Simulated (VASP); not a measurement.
A run of VASP 6.6.1 is set up as follows.

Contents of POSCAR:

```
Pt
1.0
    2.9738368851      0.0000000000      0.0000000000
   -1.4869184426      2.5754182892      0.0000000000
    0.0000000000      0.0000000000      4.1297358916
Pt
2
Direct
    0.6666666667      0.3333333333      0.7500000000
    0.3333333333      0.6666666667      0.2500000000
```

Contents of INCAR.step1:

```
PREC     = Accurate       # precision mode
ENCUT    = 630            # plane-wave cutoff, eV
ISMEAR   = 0              # smearing method
SIGMA    = 0.15           # smearing width, eV
LREAL    = False          # projectors in reciprocal space
LASPH    = True           # aspherical terms in the spheres
NELM     = 120            # most SCF steps
NBANDS   = 25             # bands
GGA      = PE             # functional
ALGO     = Normal         # electronic algorithm
EDIFF    = 1E-5           # SCF threshold, eV
LWAVE    = True           # write WAVECAR
LCHARG   = False          # write CHGCAR
GGA_COMPAT= False
```

File INCAR.step2:

```
PREC     = Accurate       # precision mode
ENCUT    = 630            # plane-wave cutoff, eV
EDIFF    = 1E-6           # SCF threshold, eV
ISMEAR   = 0              # smearing method
SIGMA    = 0.15           # smearing width, eV
LREAL    = False          # projectors in reciprocal space
LASPH    = True           # aspherical terms in the spheres
NELM     = 120            # most SCF steps
ALGO     = Normal         # electronic algorithm
ISIF     = 2              # what is computed and relaxed
LWAVE    = False          # write WAVECAR
LCHARG   = True           # write CHGCAR
METAGGA  = R2SCAN         # meta-GGA
LMIXTAU  = True         
LELF     = True           # ELF
LVHAR    = True         
NBANDS   = 25             # bands
ISTART   = 1            
GGA_COMPAT= False
```

File KPOINTS:

```
Automatic mesh
0
Gamma
  24 24 12
```

Potentials or basis: VASP PAW PBE potentials, release 64 (Pt_sv_GW).

Launch:

```sh
$ cat potpaw_PBE.64/Pt_sv_GW/POTCAR > POTCAR
$ cp INCAR.step1 INCAR
$ mpirun -np 1 vasp_std > vasp.out
$ cp INCAR.step2 INCAR
$ mpirun -np 1 vasp_std > vasp.out
```

Q: Predict the band gap on the k mesh.

A: Zero (bands 18 and 19 overlap by 1.46 eV).

Q: What does it give for the pressure?

A: -0.9 GPa.

Stress tensor (GPa, compression positive):
```
-3.22  0.00  0.00
 0.00 -3.22  0.00
 0.00  0.00  3.84
```

Caveat: the stress differs along the axes, from -3 to 4 GPa; the PAW data sets were made with another functional, which shifts forces and pressure a little; spin-orbit coupling is left out, which moves the levels of the heavy elements.

Timing: the r2SCAN single point behind this (2 atoms in its input) needed 6.7 min of wall time on one MPI rank of Intel Xeon 6975P-C (Granite Rapids). The host was shared with other jobs.
